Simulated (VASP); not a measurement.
# CuO (Cc) in VASP: settings compared, part 2 of 2

VASP 6.6.1. Earlier steps stand in the parts before.

### Step 4. Single point, r2SCAN

This run uses another cell than the first one, of 10.77 Å³/atom.

The input, POSCAR:

```
CuO
1.0
    2.3906349594     -1.7470044264      0.0000000000
    2.3906349594      1.7470044264      0.0000000000
   -0.8774277226      0.0000000000      5.1586693681
Cu O
2 2
Direct
    0.0032000000      0.4968000000      0.0000000000
    0.4968000000      0.0032000000      0.5000000000
    0.5714000000      0.4056000000      0.2537000000
    0.4056000000      0.5714000000      0.7537000000
```

The input, INCAR.step1:

```
SYSTEM = CuO
PREC = Accurate
ENCUT = 520
ISMEAR = -1
SIGMA = 0.05
LREAL = .FALSE.
LASPH = .TRUE.
NELM = 60
NBANDS = 25
GGA = PE
ALGO = Normal
EDIFF = 1E-4
LWAVE = .TRUE.
LCHARG = .FALSE.
```

The input, INCAR.step2:

```
SYSTEM = CuO
PREC = Accurate
ENCUT = 520
EDIFF = 1E-6
ISMEAR = -1
SIGMA = 0.05
LREAL = .FALSE.
LASPH = .TRUE.
NELM = 60
ALGO = Normal
ISIF = 2
LWAVE = .FALSE.
LCHARG = .FALSE.
METAGGA = R2SCAN
LMIXTAU = .TRUE.
NBANDS = 25
ISTART = 1
```

The input, KPOINTS:

```
Automatic mesh
0
G
  10 10 5
  0 0 0
```

Potentials or basis: VASP PAW PBE potentials, release 64 (Cu, O).

Run with:

```console
$ cat potpaw_PBE.64/Cu/POTCAR potpaw_PBE.64/O/POTCAR > POTCAR
$ cp INCAR.step1 INCAR
$ mpirun -np 1 vasp_std > vasp.out
$ cp INCAR.step2 INCAR
$ mpirun -np 1 vasp_std > vasp.out
```

OUTCAR:

```text
SYSTEM = CuO
   PREC = Accurate
   ENCUT = 520
   EDIFF = 1E-6
   ISMEAR = -1
   LREAL = .FALSE.
   LASPH = .TRUE.
   NELM = 60
   ISIF = 2
   METAGGA = R2SCAN
   ISTART = 1

 ion  position               nearest neighbor table
   1  0.003  0.497  0.000-   4 1.94   3 1.97   4 2.02   3 2.06
   2  0.497  0.003  0.500-   3 1.94   4 1.97   3 2.02   4 2.06
   3  0.571  0.406  0.254-   2 1.94   1 1.97   2 2.02   1 2.06
   4  0.406  0.571  0.754-   1 1.94   2 1.97   1 2.02   2 2.06

  LATTYP: Found a base centered monoclinic cell.
 ALAT       =     4.7812699188
 B/A-ratio  =     0.7307700490
 C/A-ratio  =     1.0944283419
 COS(beta)  =    -0.1676798045

  Lattice vectors:

 A1 = (   2.3906349594,  -1.7470044264,   0.0000000000)
 A2 = (   2.3906349594,   1.7470044264,   0.0000000000)
 A3 = (  -0.8774277226,   0.0000000000,   5.1586693681)

Analysis of symmetry for initial positions (statically):
=====================================================================
 Subroutine PRICEL returns:
 Original cell was already a primitive cell.

 Routine SETGRP: Setting up the symmetry group for a
 base centered monoclinic supercell.

 Subroutine GETGRP returns: Found  2 space group operations
 (whereof  1 operations were pure point group operations)
 out of a pool of  4 trial point group operations.

The static configuration has the point symmetry C_1 .
 The point group associated with its full space group is C_1h.

Analysis of symmetry for dynamics (positions and initial velocities):
=====================================================================
 Subroutine PRICEL returns:
 Original cell was already a primitive cell.

 Routine SETGRP: Setting up the symmetry group for a
 base centered monoclinic supercell.

 Subroutine GETGRP returns: Found  2 space group operations
 (whereof  1 operations were pure point group operations)
 out of a pool of  4 trial point group operations.

The dynamic configuration has the point symmetry C_1 .
 The point group associated with its full space group is C_1h.

 Subroutine INISYM returns: Found  2 space group operations
 (whereof  1 operations are pure point group operations),
 and found     1 'primitive' translations

----------------------------------------------------------------------------------------

                                     Primitive cell

  volume of cell :      43.0898

  direct lattice vectors                    reciprocal lattice vectors
     2.390634959 -1.747004426  0.000000000     0.209149455 -0.286204198  0.035573811
     2.390634959  1.747004426  0.000000000     0.209149455  0.286204198  0.035573811
    -0.877427723  0.000000000  5.158669368     0.000000000  0.000000000  0.193848438

  length of vectors
     2.960939036  2.960939036  5.232757309     0.356260906  0.356260906  0.193848438

  position of ions in fractional coordinates (direct lattice)
     0.003200000  0.496800000  0.000000000
     0.496800000  0.003200000  0.500000000
     0.571400000  0.405600000  0.253700000
     0.405600000  0.571400000  0.753700000

  ion indices of the primitive-cell ions
   primitive index   ion index
                 1           1
                 2           2
                 3           3
                 4           4

[... 25 lines left out ...]

 Following reciprocal coordinates:
            Coordinates               Weight
  0.000000  0.000000  0.000000      1.000000
  0.100000 -0.000000  0.000000      4.000000
  0.200000 -0.000000  0.000000      4.000000
  0.300000 -0.000000  0.000000      4.000000
  0.400000 -0.000000  0.000000      4.000000
  0.500000  0.000000  0.000000      2.000000
[... 16 lines left out ...]
  0.300000  0.300000  0.000000      2.000000
  0.400000  0.300000  0.000000      4.000000
 [... further k-points ...]
   k-points           NKPTS =    141   k-points in BZ     NKDIM =    141   number of bands    NBANDS=     25
   number of dos      NEDOS =    301   number of ions     NIONS =      4
   total plane-waves  NPLWV =  23040
   dimension x,y,z NGX =    24 NGY =   24 NGZ =   40
   dimension x,y,z NGXF=    48 NGYF=   48 NGZF=   80
   ions per type =               2   2
   NGX,Y,Z   is equivalent  to a cutoff of  13.48, 13.48, 12.71 a.u.
   NGXF,Y,Z  is equivalent  to a cutoff of  26.95, 26.95, 25.42 a.u.
 SYSTEM =  CuO
   PREC   = accura    normal or accurate (medium, high low for compatibility)
   ISTART =      1    job   : 0-new  1-cont  2-samecut
   ICHARG =      0    charge: 1-file 2-atom 10-const
   ISPIN  =      1    spin polarized calculation?
   LNONCOLLINEAR =      F non collinear calculations
   LSORBIT =      F    spin-orbit coupling
   LASPH  =      T    aspherical Exc in radial PAW
   ENCUT  =  520.0 eV  38.22 Ry    6.18 a.u.   5.51  5.51  9.73*2*pi/ulx,y,z
   NELM   =     60;   NELMIN=  2; NELMDL=  0     # of ELM steps
   EDIFF  = 0.1E-05   stopping-criterion for ELM
   LREAL  =      F    real-space projection
   EDIFFG = 0.1E-04   stopping-criterion for IOM
   NSW    =      0    number of steps for IOM
   IBRION =     -1    ionic relax: 0-MD 1-quasi-New 2-CG
   NFREE  =      0    steps in history (QN), initial steepest desc. (CG)
   ISIF   =      2    stress and relaxation
   ISYM   =      2    0-nonsym 1-usesym 2-fastsym
   POTIM  = 0.5000    time-step for ionic-motion
   TEBEG  =    0.0;   TEEND  =   0.0 temperature during run
   PSTRESS=    0.0 pullay stress
   NELECT =      34.0000    total number of electrons
   NUPDOWN=      -1.0000    fix difference up-down
   EMIN   =  10.00;   EMAX   =-10.00  energy-range for DOS
   EFERMI =   0.00;   METHOD = LEGACY
   ISMEAR =    -1;   SIGMA  =   0.05  broadening in eV -4-tet -1-fermi 0-gaus
   EFERMI_NEDOS =   21; number of points for ismear=-14 and -15
   IALGO  =     38    algorithm
   IMIX   =      4    mixing-type and parameters
     AMIX     =   0.40;   BMIX     =  1.00
     AMIX_MAG =   1.60;   BMIX_MAG =  1.00
  volume/ion in A,a.u.               =      10.77        72.70
  Fermi-wavevector in a.u.,A,eV,Ry     =   1.512781  2.858742 31.137032  2.288507
  Thomas-Fermi vector in A             =   2.622660
   LORBIT       =      0    0 simple, 1 ext, 2 COOP (PROOUT), +10 PAW based schemes
   METAGGA = R2SCAN    functional components
   LHFCALC =     F    Hartree Fock is set to
   AEXX    =    0.0000 exact exchange contribution
   IVDW    =     0    specifies the selected vdW correction
   LEPSILON=     F    determine dielectric tensor
   LRPA    =     F    only Hartree local field effects (RPA)
 non-spin polarized calculation
  energy-cutoff  :      520.00
  volume of cell :       43.09
 maximum number of plane-waves:      1180
 NGX is ok and might be reduce to    24

 number of electron      33.9999988 magnetization

 Free energy of the ion-electron system (eV)
  ---------------------------------------------------
  ext. energy  EPLUGINS =         0.00000000
  ---------------------------------------------------
  free energy    TOTEN  =       -36.25566057 eV

  energy without entropy =      -36.23647892  energy(sigma->0) =      -36.24606975

 E-fermi :   4.7098     XC(G=0): -12.2394

 val. band max:        4.7096813431   @ k =   0.3000   0.2000   0.4000
 cond. band min:       4.7121508263   @ k =   0.4000   0.2000   0.4000
 fundamental gap:      0.0024694833
 Fermi energy:         4.7098172073

 k-point     1 :       0.0000    0.0000    0.0000
  band No.  band energies     occupation
      1     -15.7970      2.00000
      2     -14.6765      2.00000
      3      -3.0421      2.00000
      4      -0.5911      2.00000
      5      -0.2553      2.00000
      6       1.4176      2.00000
[... 661 lines left out ...]
     24      18.4047      0.00000
     25      19.5468      0.00000

 [... further k-points ...]

------------------------ aborting loop because EDIFF is reached ----------------------------------------

  FORCE on cell =-STRESS in cart. coord.  units (eV):
  Direction    XX          YY          ZZ          XY          YZ          ZX
  --------------------------------------------------------------------------------------
  -------------------------------------------------------------------------------------
  Total       -2.7993124     -1.7194151     -3.3109839      0.0000000      0.0000000      0.0303765
  in kB     -104.0847229    -63.9317149   -123.1098188      0.0000000      0.0000000      1.1294673
  external PRESSURE =     -97.0420855 kB  Pullay stress =       0.0000000 kB

 VOLUME and BASIS-vectors are now :
 -----------------------------------------------------------------------------
  energy-cutoff  :      520.00
  volume of cell :       43.09
      direct lattice vectors                 reciprocal lattice vectors
     2.390634959 -1.747004426  0.000000000     0.209149455 -0.286204198  0.035573811
     2.390634959  1.747004426  0.000000000     0.209149455  0.286204198  0.035573811
    -0.877427723  0.000000000  5.158669368     0.000000000  0.000000000  0.193848438

 POSITION                                       TOTAL-FORCE (eV/Angst)
 -----------------------------------------------------------------------------------
      1.19532      0.86232      0.00000        -0.500551      0.264205      0.191587
      0.75660     -0.86232      2.57933        -0.500551     -0.264205      0.191587
      2.11305     -0.28965      1.30875         0.500551      0.454711     -0.191587
      1.67433      0.28965      3.88809         0.500551     -0.454711     -0.191587
 -----------------------------------------------------------------------------------
    total drift:                                0.001251      0.000000      0.000675

  FREE ENERGIE OF THE ION-ELECTRON SYSTEM (eV)
  ---------------------------------------------------
  free  energy   TOTEN  =       -36.2556605707 eV

  energy  without entropy=      -36.2364789226  energy(sigma->0) =      -36.24606975
```

Run time: 9.6 min. Hardware: 1 thread of Intel Xeon 8259CL, shared host; peak memory 0.26 GiB.

Results:

| Quantity | Value |
| --- | --- |
| Free energy | -36.2557 eV |
| Pressure | -9.7 GPa |
| Largest force | 0.703 eV/Å |
| Band gap on the k mesh | zero (bands 17 and 18 overlap by 0.59 eV) |

Forces on the atoms (eV/Å):
```
Cu  -0.501  0.264  0.192
Cu  -0.501 -0.264  0.192
O    0.501  0.455 -0.192
O    0.501 -0.455 -0.192
```

Stress tensor (GPa, compression positive):
```
-10.41   0.00   0.11
  0.00  -6.39   0.00
  0.11   0.00 -12.31
```

Caveat: the stress differs along the axes, from -12 to -6 GPa; the PAW data sets were made with another functional, which shifts forces and pressure a little; semilocal functionals often make such compounds metallic where correlation or magnetic order opens a gap, which also shifts bond lengths.

### Step 5. Single point, PBEsol+U

This run uses another cell than the first one, of 10.16 Å³/atom.

The input, INCAR:

```
ALGO = Fast ; EDIFF = 1E-7
ENCUT = 520 ; GGA = PS
ISIF = 2 ; ISMEAR = -1
LASPH = True ; LCHARG = False
LDAU = True ; LDAUJ = 0 0
LDAUL = 2 -1 ; LDAUPRINT = 1
LDAUTYPE = 2 ; LDAUU = 4.5 0
LMAXMIX = 4 ; LREAL = False
LWAVE = False ; NBANDS = 25
NELM = 150 ; PREC = Accurate
SIGMA = 0.05
```

The input, KPOINTS:

```
k-points
0
Gamma
  10 10 5
```

The input, POSCAR:

```
CuO
1.0
    2.3446497600     -1.7133998200      0.0000000000
    2.3446497600      1.7133998200      0.0000000000
   -0.8605499100      0.0000000000      5.0594394800
Cu O
2 2
Direct
    0.0032000000      0.4968000000      0.0000000000
    0.4968000000      0.0032000000      0.5000000000
    0.5714000000      0.4056000000      0.2537000000
    0.4056000000      0.5714000000      0.7537000000
```

Run with:

```console
$ cat potpaw_PBE.64/Cu/POTCAR potpaw_PBE.64/O/POTCAR > POTCAR
$ mpirun -np 1 vasp_std > vasp.out
```

Wall time 4.7 min (1 thread of Oxide Virtual Turin-like, shared host); peak memory 0.2 GiB.

The run converged. Its results:

```
Free energy            : -18.3047 eV
Pressure               : -5.5 GPa
Largest force          : 0.687 eV/Å
Band gap on the k mesh : zero (bands 17 and 18 overlap by 0.65 eV)
```

Forces on the atoms (eV/Å):
```
Cu  -0.560  0.293  0.219
Cu  -0.560 -0.293  0.219
O    0.560  0.331 -0.219
O    0.560 -0.331 -0.219
```

Stress tensor (GPa, compression positive):
```
-5.70  0.00 -0.49
 0.00 -3.43  0.00
-0.49  0.00 -7.45
```

Levels at points of the mesh, in eV from the Fermi level:
| k point | band 13 | band 14 | band 15 | band 16 | band 17 | band 18 | band 19 | band 20 | band 21 | band 22 |
| --- | --- | --- | --- | --- | --- | --- | --- | --- | --- | --- |
| (0.00, 0.00, 0.00) | -2.73 | -2.67 | -2.33 | -2.24 | 0.25 | 0.96 | 1.87 | 6.39 | 8.38 | 13.75 |
| (0.50, 0.00, 0.00) | -2.88 | -2.25 | -2.04 | -1.72 | 0.03 | 0.36 | 5.28 | 6.70 | 7.23 | 11.36 |
| (0.50, 0.50, 0.00) | -3.07 | -2.98 | -1.96 | -1.88 | -0.92 | 1.13 | 3.78 | 7.39 | 9.01 | 10.30 |

Eigenvalues of the final occupation matrices:
```
    site  spin  trace               eigenvalues
site 1 d     1   4.64  0.79 0.95 0.96 0.97 0.97
site 1 d     2   4.64  0.79 0.95 0.96 0.97 0.97
site 2 d     1   4.64  0.79 0.95 0.96 0.97 0.97
site 2 d     2   4.64  0.79 0.95 0.96 0.97 0.97
```

Caveat: the cell stands under tension; the PAW data sets were made with another functional, which shifts forces and pressure a little; U without spin polarisation on a metal has little footing.

### Step 6. Overview

| level | U | cell | gap on the mesh (eV) | pressure (GPa) | largest force (eV/Å) |
| --- | --- | --- | --- | --- | --- |
| r2SCAN | - | a = 2.923, b = 2.923, c = 5.166 Å, angles 97.8, 97.8, 72.3°, 4 atoms | none | -3.8 | 0.72 |
| r2SCAN | - | a = 2.942, b = 2.942, c = 5.200 Å, angles 97.8, 97.8, 72.3°, 4 atoms | none | -6.9 | 0.71 |
| r2SCAN | - | a = 2.961, b = 2.961, c = 5.233 Å, angles 97.8, 97.8, 72.3°, 4 atoms | none | -9.7 | 0.70 |
| PBEsol+U | Cu d U = 4.5 eV | a = 2.904, b = 2.904, c = 5.132 Å, angles 97.8, 97.8, 72.3°, 4 atoms | none | -5.5 | 0.69 |

Alike in all rows: task single point; potentials or basis VASP PAW PBE potentials, release 64 (Cu, O); no spin polarisation; k mesh 10 × 10 × 5; cutoff (eV) 520; smearing fermi-dirac 0.05 eV.

Caveats: the PAW data sets were made with another functional, which shifts forces and pressure a little; the cell stands under tension (at least some runs); semilocal functionals often make such compounds metallic where correlation or magnetic order opens a gap, which also shifts bond lengths (at least some runs); the stress differs along the axes, from -12 to -6 GPa (at least some runs); U without spin polarisation on a metal has little footing (at least some runs).

Total energies depend on the potentials used, so only differences within one code and one set of settings carry meaning.
